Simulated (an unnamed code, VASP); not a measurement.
Two plane-wave programs on P2C3

```
CELL_PARAMETERS angstrom
4.10311 0.00000 0.00000
-2.05155 3.55340 0.00000
0.00000 0.00000 5.23251
ATOMIC_POSITIONS crystal
P 0.33333 0.66667 0.19911
P 0.66667 0.33333 0.80089
C 0.33333 0.66667 0.67364
C 0.66667 0.33333 0.32636
C 0.00000 0.00000 0.00000
```

Change from the starting cell: species swapped into the Si2Rh3 type (P-3m1, No. 164).

Alike in both runs: task relaxation of cell and atoms; functional PBE; k mesh 6 × 6 × 4; occupations gaussian, width 0.1 eV; no spin polarisation.

|  | VASP | unnamed code |
| --- | --- | --- |
| version | VASP 6.6.1 | unnamed code |
| potentials or method | VASP PAW PBE potentials, release 64 (P, C) | scalar-relativistic, plane waves, PAW |
| plane-wave cutoff (eV) | 600 | 420 |
| valence electrons in the cell | 22 | 22 |

```csv
,VASP,unnamed code,unnamed code less VASP
"gap on the k mesh at the Fermi level, each at its own relaxed structure (eV)",none,none,-
relaxed volume (Å³/atom),9.47,9.51,+0.040
relaxed length of the cell vector where the two differ most in proportion (Å),6.560,6.577,+0.0177
```

A gap of «none» marks a metal or a gap that the smearing closes.

Noted on VASP's run: the volume moved by over 15 %.

How long it took:

- unnamed code: 55 s of wall time on 1 thread of an Intel Xeon at 2.7 GHz, started by `dft run input.yaml --threads 1 --pin off --max-ram 2560MiB --backend cpu --events-out ev --progress --plain --runs-dir out`.

Each time is that of a single run on a shared host, so it is rough. The unnamed code's time covers its whole relaxation, of 20 steps. The unnamed code was a development build. These times show the scale of the cost.
